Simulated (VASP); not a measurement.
# C8N in VASP: single point with PBE+D3(BJ)

Aim: the single point of C8N with PBE+D3(BJ).

Program: VASP 6.6.1. These are calculated values, not measurements. Logs are shortened: lines on timing, memory, paths and dates and some standing lists are left out, and cuts for length are marked.

## (1) The cell of the first run

The cell holds a slab with vacuum, 9 atoms: a = 4.931 Å, b = 4.931 Å, c = 15.500 Å, α = 90.00°, β = 90.00°, γ = 120.00°.

## (2) Single point, PBE+D3(BJ), collinear spin, ferromagnetic start

File INCAR:

```
PREC = Accurate
ENCUT = 520
EDIFF = 1E-6
ISMEAR = 0
SIGMA = 0.1
LREAL = False
LASPH = True
NELM = 150
ALGO = Normal
ISIF = 2
LWAVE = False
LCHARG = False
ISPIN = 2
MAGMOM = 0 0 0 0 0 0 0 0 3
LORBIT = 11
LDIPOL = True
IDIPOL = 3
DIPOL = 0.5 0.5 0.269
GGA = PE
IVDW = 12
NBANDS = 32
```

File KPOINTS:

```
Automatic mesh
0
Gamma
  6 6 1
```

File POSCAR:

```
C8N
1.0
    4.9313048824     -0.0000000001      0.0000000000
   -2.4656524412      4.2706353020      0.0000000000
    0.0000000000      0.0000000000     15.5000331944
C N
8 1
Direct
    0.3333333333      0.1666666667      0.2580661050
    0.3333333333      0.6666666667      0.2580661050
    0.8333333333      0.1666666667      0.2580661050
    0.8333333333      0.6666666667      0.2580661050
    0.1666666667      0.3333333333      0.2580639635
    0.1666666667      0.8333333333      0.2580639635
    0.6666666667      0.3333333333      0.2580639635
    0.6666666667      0.8333333333      0.2580639635
    0.3333333333      0.2500000000      0.3526021331
```

Potentials or basis: VASP PAW PBE potentials, release 64 (C, N).

Command:

```sh
$ cat potpaw_PBE.64/C/POTCAR potpaw_PBE.64/N/POTCAR > POTCAR
$ mpirun -np 1 vasp_std > vasp.out
```

OUTCAR:

```text
PREC = Accurate
   ENCUT = 520
   EDIFF = 1E-6
   ISMEAR = 0
   LREAL = False
   LASPH = True
   NELM = 150
   ISIF = 2
   ISPIN = 2
   LORBIT = 11
   GGA = PE
   IVDW = 12
 IVDW          = 12

 ion  position               nearest neighbor table
   1  0.333  0.167  0.258-   5 1.42   7 1.42   6 1.42   9 1.52
   2  0.333  0.667  0.258-   6 1.42   8 1.42   5 1.42
   3  0.833  0.167  0.258-   7 1.42   5 1.42   8 1.42
   4  0.833  0.667  0.258-   8 1.42   6 1.42   7 1.42
   5  0.167  0.333  0.258-   1 1.42   3 1.42   2 1.42   9 1.82
   6  0.167  0.833  0.258-   2 1.42   4 1.42   1 1.42
   7  0.667  0.333  0.258-   3 1.42   1 1.42   4 1.42
   8  0.667  0.833  0.258-   4 1.42   2 1.42   3 1.42
   9  0.333  0.250  0.353-   1 1.52   5 1.82

  LATTYP: Found a hexagonal cell.
 ALAT       =     4.9313048824
 C/A-ratio  =     3.1431910142

  Lattice vectors:

 A1 = (   4.9313048824,  -0.0000000001,   0.0000000000)
 A2 = (  -2.4656524412,   4.2706353020,   0.0000000000)
 A3 = (   0.0000000000,   0.0000000000,  15.5000331944)

Analysis of symmetry for initial positions (statically):
=====================================================================
 Subroutine PRICEL returns:
 Original cell was already a primitive cell.

 Routine SETGRP: Setting up the symmetry group for a
 hexagonal supercell.

 Subroutine GETGRP returns: Found  1 space group operations
 (whereof  1 operations were pure point group operations)
 out of a pool of 24 trial point group operations.

The static configuration has the point symmetry C_1 .

Analysis of symmetry for dynamics (positions and initial velocities):
=====================================================================
 Subroutine PRICEL returns:
 Original cell was already a primitive cell.

 Routine SETGRP: Setting up the symmetry group for a
 hexagonal supercell.

 Subroutine GETGRP returns: Found  1 space group operations
 (whereof  1 operations were pure point group operations)
 out of a pool of 24 trial point group operations.

The dynamic configuration has the point symmetry C_1 .

Analysis of structural, dynamic, and magnetic symmetry:
=====================================================================
 Subroutine PRICEL returns:
 Original cell was already a primitive cell.

 Routine SETGRP: Setting up the symmetry group for a
 hexagonal supercell.

 Subroutine GETGRP returns: Found  1 space group operations
 (whereof  1 operations were pure point group operations)
 out of a pool of 24 trial point group operations.

The overall configuration has the point symmetry C_1 .

 Subroutine INISYM returns: Found  1 space group operations
 (whereof  1 operations are pure point group operations),
 and found     1 'primitive' translations

----------------------------------------------------------------------------------------

                                     Primitive cell

  volume of cell :     326.4277

  direct lattice vectors                    reciprocal lattice vectors
     4.931304882 -0.000000000  0.000000000     0.202786083  0.117078599  0.000000000
    -2.465652441  4.270635302  0.000000000     0.000000000  0.234157199  0.000000000
     0.000000000  0.000000000 15.500033194     0.000000000  0.000000000  0.064515991

  length of vectors
     4.931304882  4.931304882 15.500033194     0.234157199  0.234157199  0.064515991

  position of ions in fractional coordinates (direct lattice)
     0.333333333  0.166666667  0.258066105
     0.333333333  0.666666667  0.258066105
     0.833333333  0.166666667  0.258066105
     0.833333333  0.666666667  0.258066105
     0.166666667  0.333333333  0.258063963
     0.166666667  0.833333333  0.258063963
     0.666666667  0.333333333  0.258063963
     0.666666667  0.833333333  0.258063963
     0.333333333  0.250000000  0.352602133

  ion indices of the primitive-cell ions
   primitive index   ion index
                 1           1
                 2           2
                 3           3
                 4           4
[... 63 lines left out ...]
   PREC   = accura    normal or accurate (medium, high low for compatibility)
   ISTART =      0    job   : 0-new  1-cont  2-samecut
   ICHARG =      2    charge: 1-file 2-atom 10-const
   ISPIN  =      2    spin polarized calculation?
   LNONCOLLINEAR =      F non collinear calculations
   LSORBIT =      F    spin-orbit coupling
   LASPH  =      T    aspherical Exc in radial PAW
   ENCUT  =  520.0 eV  38.22 Ry    6.18 a.u.   9.17  9.17 28.82*2*pi/ulx,y,z
   NELM   =    150;   NELMIN=  2; NELMDL= -5     # of ELM steps
   EDIFF  = 0.1E-05   stopping-criterion for ELM
   LREAL  =      F    real-space projection
   EDIFFG = 0.1E-04   stopping-criterion for IOM
   NSW    =      0    number of steps for IOM
   IBRION =     -1    ionic relax: 0-MD 1-quasi-New 2-CG
   NFREE  =      0    steps in history (QN), initial steepest desc. (CG)
   ISIF   =      2    stress and relaxation
   ISYM   =      2    0-nonsym 1-usesym 2-fastsym
   POTIM  = 0.5000    time-step for ionic-motion
   TEBEG  =    0.0;   TEEND  =   0.0 temperature during run
   PSTRESS=    0.0 pullay stress
   NELECT =      37.0000    total number of electrons
   NUPDOWN=      -1.0000    fix difference up-down
   EMIN   =  10.00;   EMAX   =-10.00  energy-range for DOS
   EFERMI =   0.00;   METHOD = LEGACY
   ISMEAR =     0;   SIGMA  =   0.10  broadening in eV -4-tet -1-fermi 0-gaus
   EFERMI_NEDOS =   21; number of points for ismear=-14 and -15
   IALGO  =     38    algorithm
   IMIX   =      4    mixing-type and parameters
     AMIX     =   0.40;   BMIX     =  1.00
     AMIX_MAG =   1.60;   BMIX_MAG =  1.00
  volume/ion in A,a.u.               =      36.27       244.76
  Fermi-wavevector in a.u.,A,eV,Ry     =   0.792282  1.497196  8.540522  0.627711
  Thomas-Fermi vector in A             =   1.897989
   LORBIT       =     11    0 simple, 1 ext, 2 COOP (PROOUT), +10 PAW based schemes
   GGA     = PE    functional components
   LHFCALC =     F    Hartree Fock is set to
   AEXX    =    0.0000 exact exchange contribution
   IVDW    =    12    specifies the selected vdW correction
   LEPSILON=     F    determine dielectric tensor
   LRPA    =     F    only Hartree local field effects (RPA)
 spin polarized calculation
 Gauss-broadening in eV      SIGMA  =   0.10
  energy-cutoff  :      520.00
  volume of cell :      326.43
 maximum number of plane-waves:      8828
 NGX is ok and might be reduce to    40

 dipolmoment           0.000000      0.000000     -0.016601 electrons x Angstroem

 number of electron      36.9999996 magnetization       0.9945201

 dipolmoment           0.000000      0.000000      0.208598 electrons x Angstroem

 Free energy of the ion-electron system (eV)
  ---------------------------------------------------
  ext. energy  EPLUGINS =         0.00000000
  ---------------------------------------------------
  free energy    TOTEN  =       -76.68677226 eV

  energy without entropy =      -76.68169067  energy(sigma->0) =      -76.68423147

 E-fermi :  -2.8096     XC(G=0):  -3.1228

 val. band max:       -2.8224643095   @ k =   0.0000   0.3333   0.0000
 cond. band min:      -2.7466587222   @ k =   0.1667   0.0000   0.0000
 fundamental gap:      0.0758055873
 Fermi energy:        -2.8096453993

 spin component 1

 k-point     1 :       0.0000    0.0000    0.0000
  band No.  band energies     occupation
      1     -23.4607      1.00000
      2     -19.6745      1.00000
      3     -17.4208      1.00000
      4     -17.1487      1.00000
      5     -16.4882      1.00000
      6     -16.3136      1.00000
[... 649 lines left out ...]
     29       5.1397      0.00000
     30       5.2203      0.00000
 Fermi energy:        -2.8096453993

 spin component 2

 k-point     1 :       0.0000    0.0000    0.0000
  band No.  band energies     occupation
      1     -23.2982      1.00000
      2     -19.3605      1.00000
      3     -17.4002      1.00000
      4     -17.1091      1.00000
      5     -16.4200      1.00000
      6     -16.2574      1.00000
[... 649 lines left out ...]
     29       5.1846      0.00000
     30       5.2351      0.00000
 [bands above 30 left out]

------------------------ aborting loop because EDIFF is reached ----------------------------------------

 vacuum level on the upper side and lower side of the slab       (xc-potential included)         0.745        -0.992

 Edisp (eV)   -0.79357

 E8    (eV) :    -0.2448

  FORCE on cell =-STRESS in cart. coord.  units (eV):
  Direction    XX          YY          ZZ          XY          YZ          ZX
  --------------------------------------------------------------------------------------
  -------------------------------------------------------------------------------------
  Total       2.98220     6.35723     0.10696     1.11470    -0.10515    -1.45148
  in kB      14.63726    31.20263     0.52497     5.47117    -0.51612    -7.12419
  external pressure =       15.45 kB  Pullay stress =        0.00 kB

 VOLUME and BASIS-vectors are now :
 -----------------------------------------------------------------------------
  energy-cutoff  :      520.00
  volume of cell :      326.43
      direct lattice vectors                 reciprocal lattice vectors
     4.931304882 -0.000000000  0.000000000     0.202786083  0.117078599  0.000000000
    -2.465652441  4.270635302  0.000000000     0.000000000  0.234157199  0.000000000
     0.000000000  0.000000000 15.500033194     0.000000000  0.000000000  0.064515991

 POSITION                                       TOTAL-FORCE (eV/Angst)
 -----------------------------------------------------------------------------------
      1.23283      0.71177      4.00003         0.594513     -0.339277      1.268750
     -0.00000      2.84709      4.00003        -0.609166      1.405687     -0.438088
      3.69848      0.71177      4.00003        -0.978717     -0.662308     -0.024970
      2.46565      2.84709      4.00003         0.345995      0.357431     -0.130880
      0.00000      1.42355      4.00000        -0.549956      0.690014      1.183308
     -1.23283      3.55886      4.00000         0.331736     -2.648498     -0.887250
      2.46565      1.42355      4.00000         1.964782      0.831143     -0.802734
      1.23283      3.55886      4.00000        -0.107548      0.437021     -0.282778
      1.02736      1.06766      5.46534        -0.991638     -0.071213      0.114643
 -----------------------------------------------------------------------------------
    total drift:                                0.000081      0.000006     -0.000221

  FREE ENERGIE OF THE ION-ELECTRON SYSTEM (eV)
  ---------------------------------------------------
  free  energy   TOTEN  =       -77.4803421946 eV

  energy  without entropy=      -77.4752606014  energy(sigma->0) =      -77.47780140

 vacuum level on the upper side and lower side of the slab         3.153         1.353

 total charge

# of ion       s       p       d       tot
------------------------------------------
    1        0.863   1.851   0.000   2.714
    2        0.861   1.790   0.000   2.650
    3        0.857   1.799   0.000   2.657
    4        0.860   1.791   0.000   2.650
    5        0.866   1.770   0.000   2.636
    6        0.866   1.778   0.000   2.645
    7        0.870   1.764   0.000   2.634
    8        0.863   1.777   0.000   2.640
    9        1.360   2.139   0.000   3.499
--------------------------------------------------
tot          8.266  16.459   0.000  24.725

 magnetization (x)

# of ion       s       p       d       tot
------------------------------------------
    1        0.000   0.008   0.000   0.009
    2        0.005   0.069   0.000   0.074
    3        0.005   0.067   0.000   0.072
    4        0.005   0.065   0.000   0.070
    5       -0.002  -0.038   0.000  -0.040
    6        0.000  -0.028   0.000  -0.028
    7        0.001  -0.030   0.000  -0.029
    8       -0.003  -0.035   0.000  -0.039
    9        0.013   0.590   0.000   0.603
--------------------------------------------------
tot          0.024   0.667   0.000   0.691
```

Run time: 21 min. Hardware: 1 thread of AMD EPYC (Zen 3), shared host; peak memory 0.72 GiB.

What came out:

```yaml
Free_energy: -77.4803 eV
Largest_force: 2.813 eV/Å
Band_gap_on_the_k_mesh: zero (filled and empty bands overlap)
Net_moment: 0.99 μB per cell
Site_moments: C +0.01, +0.07, -0.04, -0.03 (each value once); N +0.60 μB
Valence_electrons_inside_the_program's_atomic_spheres: C 2.71, 2.65, 2.66, 2.64, 2.63 (each value once); N 3.50
Dispersion_energy_per_atom: -0.088 eV
```

Forces in eV/Å, atoms in the order of the input:
```
C    0.595 -0.339  1.269
C   -0.609  1.406 -0.438
C   -0.979 -0.662 -0.025
C    0.346  0.357 -0.131
C   -0.550  0.690  1.183
C    0.332 -2.648 -0.887
C    1.965  0.831 -0.803
C   -0.108  0.437 -0.283
N   -0.992 -0.071  0.115
```

The gap in the log of VASP goes by the Fermi energy; the results here count the filled bands.